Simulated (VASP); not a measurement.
# WC (P-6m2) in VASP: a series of runs

Runs on WC. Level: PBE. Tasks: single point, relaxation of cell and atoms.

Program: VASP 6.6.1. These are calculated values, not measurements. Logs are shortened: lines on timing, memory, paths and dates and some standing lists are left out, and cuts for length are marked.

### 1 The cell of the first run

The structure is hexagonal, space group P-6m2 (No. 187). The conventional cell has a = 2.922 Å, b = 2.922 Å, c = 2.847 Å, α = 90.00°, β = 90.00°, γ = 120.00°. Within 3.0 Å of W (site symmetry -6m2) lie 6 C at 2.21 Å and 8 W at 2.85 to 2.92 Å. C (site symmetry -6m2) has 6 W at 2.21 Å and 8 C at 2.85 to 2.92 Å within 3.0 Å.

### 2 Single point, PBE

Contents of INCAR:

```
  PREC = Accurate
  ENCUT = 600
  EDIFF = 1E-6
  ISMEAR = 0
  SIGMA = 0.1
  LREAL = False
  LASPH = True
  NELM = 120
  ALGO = Normal
  ISIF = 2
  LWAVE = False
  LCHARG = True
  GGA = PE
  LELF = True
  LVHAR = True
  NBANDS = 16
  GGA_COMPAT = False
```

Contents of KPOINTS:

```
Automatic mesh
0
Gamma
  18 18 14
```

Contents of POSCAR:

```
WC
1.0
    2.9218906160      0.0000000000      0.0000000000
   -1.4609453080      2.5304315005      0.0000000000
    0.0000000000      0.0000000000      2.8472552199
W C
1 1
Direct
    0.0000000000      0.0000000000      0.0000000000
    0.3333333333      0.6666666667      0.5000000000
```

Potentials or basis: VASP PAW PBE potentials, release 64 (W_sv, C).

Launch:

```bash
$ cat potpaw_PBE.64/W_sv/POTCAR potpaw_PBE.64/C/POTCAR > POTCAR
$ mpirun -np 1 vasp_std > vasp.out
```

OUTCAR:

```text
PREC = Accurate
   ENCUT = 600
   EDIFF = 1E-6
   ISMEAR = 0
   LREAL = False
   LASPH = True
   NELM = 120
   ISIF = 2
   GGA = PE

 ion  position               nearest neighbor table
   1  0.000  0.000  0.000-   2 2.21   2 2.21   2 2.21   2 2.21   2 2.21   2 2.21
   2  0.333  0.667  0.500-   1 2.21   1 2.21   1 2.21   1 2.21   1 2.21   1 2.21

  LATTYP: Found a hexagonal cell.
 ALAT       =     2.9218906160
 C/A-ratio  =     0.9744564715

  Lattice vectors:

 A1 = (   2.9218906160,   0.0000000000,   0.0000000000)
 A2 = (  -1.4609453080,   2.5304315005,   0.0000000000)
 A3 = (   0.0000000000,   0.0000000000,   2.8472552199)

Analysis of symmetry for initial positions (statically):
=====================================================================
 Subroutine PRICEL returns:
 Original cell was already a primitive cell.

 Routine SETGRP: Setting up the symmetry group for a
 hexagonal supercell.

 Subroutine GETGRP returns: Found 12 space group operations
 (whereof 12 operations were pure point group operations)
 out of a pool of 24 trial point group operations.

The static configuration has the point symmetry D_3h.

Analysis of symmetry for dynamics (positions and initial velocities):
=====================================================================
 Subroutine PRICEL returns:
 Original cell was already a primitive cell.

 Routine SETGRP: Setting up the symmetry group for a
 hexagonal supercell.

 Subroutine GETGRP returns: Found 12 space group operations
 (whereof 12 operations were pure point group operations)
 out of a pool of 24 trial point group operations.

The dynamic configuration has the point symmetry D_3h.

 Subroutine INISYM returns: Found 12 space group operations
 (whereof 12 operations are pure point group operations),
 and found     1 'primitive' translations

----------------------------------------------------------------------------------------

                                     Primitive cell

  volume of cell :      21.0516

  direct lattice vectors                    reciprocal lattice vectors
     2.921890616  0.000000000  0.000000000     0.342244160  0.197594758  0.000000000
    -1.460945308  2.530431501  0.000000000     0.000000000  0.395189516  0.000000000
     0.000000000  0.000000000  2.847255220     0.000000000  0.000000000  0.351215442

  length of vectors
     2.921890616  2.921890616  2.847255220     0.395189516  0.395189516  0.351215442

  position of ions in fractional coordinates (direct lattice)
     0.000000000  0.000000000  0.000000000
     0.333333333  0.666666667  0.500000000

  ion indices of the primitive-cell ions
   primitive index   ion index
                 1           1
                 2           2

----------------------------------------------------------------------------------------

 KPOINTS: Automatic mesh

Automatic generation of k-mesh.
 Grid dimensions read from file:
 generate k-points for:   18   18   14

 Generating k-lattice:

  Cartesian coordinates                     Fractional coordinates (reciprocal lattice)
     0.019013564  0.010977487  0.000000000     0.055555556 -0.000000000  0.000000000
     0.000000000  0.021954973  0.000000000     0.000000000  0.055555556  0.000000000
     0.000000000  0.000000000  0.025086817     0.000000000  0.000000000  0.071428571

  Length of vectors
     0.021954973  0.021954973  0.025086817

  Shift w.r.t. Gamma in fractional coordinates (k-lattice)
     0.000000000  0.000000000  0.000000000

 Subroutine IBZKPT returns following result:
 ===========================================

 Found    296 irreducible k-points:

 Following reciprocal coordinates:
            Coordinates               Weight
  0.000000  0.000000  0.000000      1.000000
  0.055556  0.000000  0.000000      6.000000
  0.111111  0.000000  0.000000      6.000000
  0.166667  0.000000  0.000000      6.000000
  0.222222  0.000000  0.000000      6.000000
  0.277778  0.000000  0.000000      6.000000
[... 16 lines left out ...]
  0.333333  0.111111  0.000000     12.000000
  0.388889  0.111111  0.000000     12.000000
 [... further k-points ...]
   k-points           NKPTS =    296   k-points in BZ     NKDIM =    296   number of bands    NBANDS=     16
   number of dos      NEDOS =    301   number of ions     NIONS =      2
   total plane-waves  NPLWV =  13824
   dimension x,y,z NGX =    24 NGY =   24 NGZ =   24
   dimension x,y,z NGXF=    48 NGYF=   48 NGZF=   48
   ions per type =               1   1
   NGX,Y,Z   is equivalent  to a cutoff of  13.66, 13.66, 14.01 a.u.
   NGXF,Y,Z  is equivalent  to a cutoff of  27.31, 27.31, 28.03 a.u.
 SYSTEM =  unknown system
   PREC   = accura    normal or accurate (medium, high low for compatibility)
   ISTART =      0    job   : 0-new  1-cont  2-samecut
   ICHARG =      2    charge: 1-file 2-atom 10-const
   ISPIN  =      1    spin polarized calculation?
   LNONCOLLINEAR =      F non collinear calculations
   LSORBIT =      F    spin-orbit coupling
   LASPH  =      T    aspherical Exc in radial PAW
   ENCUT  =  600.0 eV  44.10 Ry    6.64 a.u.   5.84  5.84  5.69*2*pi/ulx,y,z
   NELM   =    120;   NELMIN=  2; NELMDL= -5     # of ELM steps
   EDIFF  = 0.1E-05   stopping-criterion for ELM
   LREAL  =      F    real-space projection
   EDIFFG = 0.1E-04   stopping-criterion for IOM
   NSW    =      0    number of steps for IOM
   IBRION =     -1    ionic relax: 0-MD 1-quasi-New 2-CG
   NFREE  =      0    steps in history (QN), initial steepest desc. (CG)
   ISIF   =      2    stress and relaxation
   ISYM   =      2    0-nonsym 1-usesym 2-fastsym
   POTIM  = 0.5000    time-step for ionic-motion
   TEBEG  =    0.0;   TEEND  =   0.0 temperature during run
   PSTRESS=    0.0 pullay stress
   NELECT =      18.0000    total number of electrons
   NUPDOWN=      -1.0000    fix difference up-down
   EMIN   =  10.00;   EMAX   =-10.00  energy-range for DOS
   EFERMI =   0.00;   METHOD = LEGACY
   ISMEAR =     0;   SIGMA  =   0.10  broadening in eV -4-tet -1-fermi 0-gaus
   EFERMI_NEDOS =   21; number of points for ismear=-14 and -15
   IALGO  =     38    algorithm
   IMIX   =      4    mixing-type and parameters
     AMIX     =   0.40;   BMIX     =  1.00
     AMIX_MAG =   1.60;   BMIX_MAG =  1.00
  volume/ion in A,a.u.               =      10.53        71.03
  Fermi-wavevector in a.u.,A,eV,Ry     =   1.553832  2.936316 32.849817  2.414393
  Thomas-Fermi vector in A             =   2.658006
   LORBIT       =      0    0 simple, 1 ext, 2 COOP (PROOUT), +10 PAW based schemes
   GGA     = PE    functional components
   LHFCALC =     F    Hartree Fock is set to
   AEXX    =    0.0000 exact exchange contribution
   IVDW    =     0    specifies the selected vdW correction
   LEPSILON=     F    determine dielectric tensor
   LRPA    =     F    only Hartree local field effects (RPA)
 non-spin polarized calculation
 Gauss-broadening in eV      SIGMA  =   0.10
  energy-cutoff  :      600.00
  volume of cell :       21.05
 maximum number of plane-waves:       720
 NGX is ok and might be reduce to    24

 number of electron      18.0000000 magnetization

 Free energy of the ion-electron system (eV)
  ---------------------------------------------------
  ext. energy  EPLUGINS =         0.00000000
  ---------------------------------------------------
  free energy    TOTEN  =       -22.45085806 eV

  energy without entropy =      -22.44946481  energy(sigma->0) =      -22.45016144

 E-fermi :  10.8627     XC(G=0): -13.7199

 val. band max:       10.8538059572   @ k =   0.4444   0.0000   0.5000
 cond. band min:      10.8730151524   @ k =   0.4444   0.0556   0.4286
 fundamental gap:      0.0192091952
 Fermi energy:        10.8627135094

 k-point     1 :       0.0000    0.0000    0.0000
  band No.  band energies     occupation
      1     -63.1597      2.00000
      2     -27.1362      2.00000
      3     -27.0457      2.00000
      4     -27.0457      2.00000
      5      -3.4659      2.00000
      6       6.6453      2.00000
[... 8 lines left out ...]
     15      25.0886      0.00000
     16      27.4712      0.00000

 k-point     2 :       0.0556    0.0000    0.0000
  band No.  band energies     occupation
      1     -63.1581      2.00000
      2     -27.1330      2.00000
      3     -27.0702      2.00000
      4     -27.0513      2.00000
      5      -3.3860      2.00000
      6       6.6746      2.00000
[... 8 lines left out ...]
     15      24.9076      0.00000
     16      27.6404      0.00000

 k-point     3 :       0.1111    0.0000    0.0000
  band No.  band energies     occupation
      1     -63.1534      2.00000
      2     -27.1401      2.00000
      3     -27.1240      2.00000
      4     -27.0671      2.00000
      5      -3.1524      2.00000
      6       6.6404      2.00000
[... 8 lines left out ...]
     15      24.6067      0.00000
     16      28.1282      0.00000

 k-point     4 :       0.1667    0.0000    0.0000
  band No.  band energies     occupation
      1     -63.1462      2.00000
      2     -27.2458      2.00000
      3     -27.1102      2.00000
      4     -27.0914      2.00000
      5      -2.7830      2.00000
      6       6.2603      2.00000
[... 8 lines left out ...]
     15      24.4512      0.00000
     16      28.8804      0.00000

 k-point     5 :       0.2222    0.0000    0.0000
  band No.  band energies     occupation
      1     -63.1374      2.00000
      2     -27.3733      2.00000
      3     -27.1211      2.00000
      4     -27.0932      2.00000
      5      -2.3065      2.00000
      6       5.7106      2.00000
[... 8 lines left out ...]
     15      24.5930      0.00000
     16      29.0820      0.00000

 k-point     6 :       0.2778    0.0000    0.0000
  band No.  band energies     occupation
      1     -63.1280      2.00000
      2     -27.5065      2.00000
      3     -27.1524      2.00000
      4     -27.0751      2.00000
      5      -1.7616      2.00000
      6       5.1590      2.00000
[... 8 lines left out ...]
     15      25.1101      0.00000
     16      28.4876      0.00000

 k-point     7 :       0.3333    0.0000    0.0000
  band No.  band energies     occupation
      1     -63.1192      2.00000
      2     -27.6294      2.00000
      3     -27.1817      2.00000
      4     -27.0579      2.00000
      5      -1.1991      2.00000
      6       4.6677      2.00000
[... 8 lines left out ...]
     15      25.6394      0.00000
     16      27.3969      0.00000

 k-point     8 :       0.3889    0.0000    0.0000
  band No.  band energies     occupation
      1     -63.1120      2.00000
      2     -27.7280      2.00000
      3     -27.2054      2.00000
      4     -27.0440      2.00000
      5      -0.6862      2.00000
      6       4.2712      2.00000
[... 8 lines left out ...]
     15      24.8969      0.00000
     16      27.7050      0.00000

 k-point     9 :       0.4444    0.0000    0.0000
  band No.  band energies     occupation
      1     -63.1072      2.00000
      2     -27.7916      2.00000
      3     -27.2209      2.00000
      4     -27.0348      2.00000
      5      -0.3118      2.00000
      6       4.0037      2.00000
[... 8 lines left out ...]
     15      23.9104      0.00000
     16      28.4603      0.00000
[... 172 lines left out ...]
 k-point    19 :       0.1111    0.1111    0.0000
  band No.  band energies     occupation
      1     -63.1422      2.00000
      2     -27.2953      2.00000
      3     -27.1134      2.00000
      4     -27.1026      2.00000
      5      -2.5701      2.00000
      6       6.0379      2.00000
[... 8 lines left out ...]
     15      24.4844      0.00000
     16      28.9416      0.00000

 k-point    20 :       0.1667    0.1111    0.0000
  band No.  band energies     occupation
      1     -63.1339      2.00000
      2     -27.4054      2.00000
      3     -27.1505      2.00000
      4     -27.0866      2.00000
      5      -2.1069      2.00000
      6       5.5558      2.00000
[... 8 lines left out ...]
     15      24.7118      0.00000
     16      28.9534      0.00000

 k-point    21 :       0.2222    0.1111    0.0000
  band No.  band energies     occupation
      1     -63.1251      2.00000
      2     -27.5201      2.00000
      3     -27.1903      2.00000
      4     -27.0695      2.00000
      5      -1.5742      2.00000
      6       5.0761      2.00000
[... 8 lines left out ...]
     15      25.2439      0.00000
     16      28.2682      0.00000

 k-point    22 :       0.2778    0.1111    0.0000
  band No.  band energies     occupation
      1     -63.1168      2.00000
      2     -27.6260      2.00000
      3     -27.2277      2.00000
      4     -27.0534      2.00000
      5      -1.0215      2.00000
      6       4.6484      2.00000
[... 8 lines left out ...]
     15      25.8352      0.00000
     16      27.2781      0.00000

 k-point    23 :       0.3333    0.1111    0.0000
  band No.  band energies     occupation
      1     -63.1101      2.00000
      2     -27.7111      2.00000
      3     -27.2581      2.00000
      4     -27.0403      2.00000
      5      -0.5162      2.00000
      6       4.3043      2.00000
[... 8 lines left out ...]
     15      25.3221      0.00000
     16      27.5311      0.00000

 k-point    24 :       0.3889    0.1111    0.0000
  band No.  band energies     occupation
      1     -63.1056      2.00000
      2     -27.7661      2.00000
      3     -27.2779      2.00000
      4     -27.0316      2.00000
      5      -0.1471      2.00000
      6       4.0735      2.00000
[... 8 lines left out ...]
     15      24.4735      0.00000
     16      28.2021      0.00000

 [... further k-points ...]

------------------------ aborting loop because EDIFF is reached ----------------------------------------

  FORCE on cell =-STRESS in cart. coord.  units (eV):
  Direction    XX          YY          ZZ          XY          YZ          ZX
  --------------------------------------------------------------------------------------
  -------------------------------------------------------------------------------------
  Total        0.1089577      0.1089577      0.1434314      0.0000000      0.0000000      0.0000000
  in kB        8.2924612      8.2924612     10.9161597      0.0000000      0.0000000      0.0000000
  external PRESSURE =       9.1670273 kB  Pullay stress =       0.0000000 kB

 VOLUME and BASIS-vectors are now :
 -----------------------------------------------------------------------------
  energy-cutoff  :      600.00
  volume of cell :       21.05
      direct lattice vectors                 reciprocal lattice vectors
     2.921890616  0.000000000  0.000000000     0.342244160  0.197594758  0.000000000
    -1.460945308  2.530431501  0.000000000     0.000000000  0.395189516  0.000000000
     0.000000000  0.000000000  2.847255220     0.000000000  0.000000000  0.351215442

 POSITION                                       TOTAL-FORCE (eV/Angst)
 -----------------------------------------------------------------------------------
      0.00000      0.00000      0.00000        -0.000000      0.000000      0.000000
     -0.00000      1.68695      1.42363         0.000000      0.000000      0.000000
 -----------------------------------------------------------------------------------
    total drift:                               -0.000000      0.000000     -0.000000

  FREE ENERGIE OF THE ION-ELECTRON SYSTEM (eV)
  ---------------------------------------------------
  free  energy   TOTEN  =       -22.4508580616 eV

  energy  without entropy=      -22.4494648099  energy(sigma->0) =      -22.45016144
```

It took 54 s on 1 thread of Intel Xeon 8481C, shared host; peak memory 0.24 GiB.

Results:

* Free energy: -22.4509 eV
* Pressure: 0.9 GPa
* Band gap on the k mesh: zero (bands 9 and 10 overlap by 1.20 eV)

Stress tensor (GPa, compression positive):
```
0.83 0.00 0.00
0.00 0.83 0.00
0.00 0.00 1.09
```

Levels at points of the mesh, in eV from the Fermi level:
```csv
k point,band 7,band 8,band 9,band 10,band 11,band 12
"(0.00, 0.00, 0.00)",-3.27,-3.27,0.11,3.18,3.18,5.56
"(0.50, 0.00, 0.00)",-3.53,-3.49,-0.46,2.32,4.45,4.79
"(0.00, 0.00, 0.50)",-1.98,-1.98,-0.56,-0.56,3.65,4.49
"(0.50, 0.00, 0.50)",-4.24,-4.14,0.27,4.34,5.22,6.52
```

Caveat: spin-orbit coupling is left out, which moves the levels of the heavy elements.

(Part 1 of 2 ends here.)

The gap in the log of VASP goes by the Fermi energy; the results here count the filled bands.